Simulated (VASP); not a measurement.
# CCl: single point with r2SCAN

The system is CCl.

```xyz
2
Lattice="3.2094 0.0000 0.0000 0.0000 3.2094 0.0000 0.0000 0.0000 3.2094" Properties=species:S:1:pos:R:3 pbc="T T T"
C     0.0000    0.0000    0.0000
Cl    1.6047    1.6047    1.6047
```

- Program: VASP 6.6.1
- Task: single point
- Functional: r2SCAN
- Potentials or basis: VASP PAW PBE potentials, release 64 (C, Cl)
- Cutoff: 660 eV
- k mesh: 10 × 10 × 10
- Occupations: fermi-dirac, width 0.1 eV
- Spin: no spin polarisation

- Pressure: -8.7 GPa
- Band gap on the k mesh: zero (an odd number of electrons rules out a gap without spin polarisation)

Levels at points of the mesh, in eV from the Fermi level:
```csv
k point,band 3,band 4,band 5,band 6,band 7,band 8
"(0.00, 0.00, 0.00)",-3.09,-3.09,-3.09,2.02,2.02,2.02
"(0.50, 0.00, 0.00)",-2.77,-1.94,-1.94,-0.95,0.52,0.52
"(0.50, 0.50, 0.00)",-5.87,-5.87,-1.56,0.98,1.58,1.58
"(0.50, 0.50, 0.50)",-4.14,-4.14,-4.14,-1.62,-1.62,-1.62
```

Run time: 73 s on 1 thread of Intel Xeon 8481C (shared host), peak memory 0.17 GiB.

Caveat: the cell stands under tension; the PAW data sets were made with another functional, which shifts forces and pressure a little; an odd number of electrons without spin polarisation forces a metal; a magnetic or distorted state may lie lower.
